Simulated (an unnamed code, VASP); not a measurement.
# Two plane-wave programs on Hf5S3

```
Hf S
1.0
    -3.31503    3.31503    3.31503
     3.31503   -3.31503    3.31503
     3.31503    3.31503   -3.31503
Hf S
5 3
Direct
  0.00000 0.00000 0.00000
  0.00000 0.00000 0.50000
  0.00000 0.50000 0.00000
  0.50000 0.00000 0.00000
  0.50000 0.50000 0.50000
  0.00000 0.50000 0.50000
  0.50000 0.50000 0.00000
  0.50000 0.00000 0.50000
```

Change from the starting cell: species swapped into the Fe5Co3 type (Im-3m, No. 229).

Alike in both runs: functional PBE; k mesh 4 × 4 × 4; occupations gaussian, width 0.2 eV; no spin polarisation.

The unnamed code relaxed the structure, and its values are those at the end. VASP's run is a single point on that final structure, the one shown.

|  | VASP | unnamed code |
| --- | --- | --- |
| version | VASP 6.6.1 | unnamed code |
| potentials or method | VASP PAW PBE potentials, release 64 (Hf_pv, S) | scalar-relativistic, plane waves, PAW |
| plane-wave cutoff (eV) | 500 | 420 |
| valence electrons in the cell | 68 | 148 |

```tsv
	VASP	unnamed code	unnamed code less VASP
gap on the k mesh at the Fermi level (eV)	none	none	-
pressure (GPa)	-1.3	-0.6	+0.70
```

A gap of «none» marks a metal or a gap that the smearing closes. VASP's potentials hold 68 valence electrons a cell and the unnamed code's 148, so a difference there can come from the potentials and not from the codes.

Spin-orbit coupling is off throughout.

How long it took:

|  | unnamed code | VASP |
| --- | --- | --- |
| wall time | 93 s | not given |
| run on | 1 thread | 1 core |
| processor | AMD EPYC 7571 | Intel Xeon 8259CL |
| launch command | `dft run input.yaml --threads 1 --pin off --max-ram 2560MiB --backend cpu --events-out ev --progress --plain --runs-dir out` | `mpirun -np 1 vasp_std > vasp.out` |

Each time is that of a single run on a shared host, so it is rough. The unnamed code's time covers its whole relaxation, of 4 steps. The unnamed code was a development build.
